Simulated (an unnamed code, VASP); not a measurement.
# BaMgSbF: VASP beside the unnamed code

```
CELL_PARAMETERS angstrom
4.61335 0.00000 0.00000
0.00000 4.61335 0.00000
0.00000 0.00000 9.96366
ATOMIC_POSITIONS crystal
Ba 0.50000 0.00000 0.14039
Ba 0.00000 0.50000 0.85961
Sb 0.50000 0.00000 0.67603
Sb 0.00000 0.50000 0.32397
Mg 0.50000 0.50000 0.50000
Mg 0.00000 0.00000 0.50000
F 0.50000 0.50000 0.00000
F 0.00000 0.00000 0.00000
```

Alike in both runs: functional PBE; k mesh 6 × 6 × 4; occupations gaussian, width 0.02 eV; no spin polarisation.

The unnamed code relaxed the structure, and its values are those at the end. VASP's run is a single point on that final structure, the one shown.

|  | VASP | unnamed code |
| --- | --- | --- |
| version | VASP 6.6.1 | unnamed code |
| potentials or method | VASP PAW PBE potentials, release 64 (Ba_sv, Sb_d_GW, Mg_sv, F) | scalar-relativistic, plane waves, PAW |
| plane-wave cutoff (eV) | 840 | 420 |
| valence electrons in the cell | 84 | 84 |

```csv
,VASP,unnamed code,unnamed code less VASP
gap on the k mesh at the Fermi level (eV),1.23,1.24,+0.013
least direct gap on the mesh (eV),1.23,1.24,+0.013
pressure (GPa),0.4,0.0,-0.36
rms of the force components (eV/Å),0.030,0.001,-0.0294
```

Neither program's run includes spin-orbit coupling.

Cost of the runs:

|  | VASP | unnamed code |
| --- | --- | --- |
| wall time | not given | 53 s |
| run on | 1 core | 4 threads |
| processor | Intel Xeon Platinum 8559C (Emerald Rapids) | Arm Neoverse V1 |
| launch command | `mpirun -np 1 vasp_std > vasp.out` | `dft run input.yaml --threads 4 --pin off --max-ram 10240MiB --backend cpu --events-out ev --progress --plain --runs-dir out` |

Each run was timed once on a shared host, so it is rough. The unnamed code's time covers its whole relaxation, of 8 steps. The unnamed code was a development build. These times show the scale of the cost.
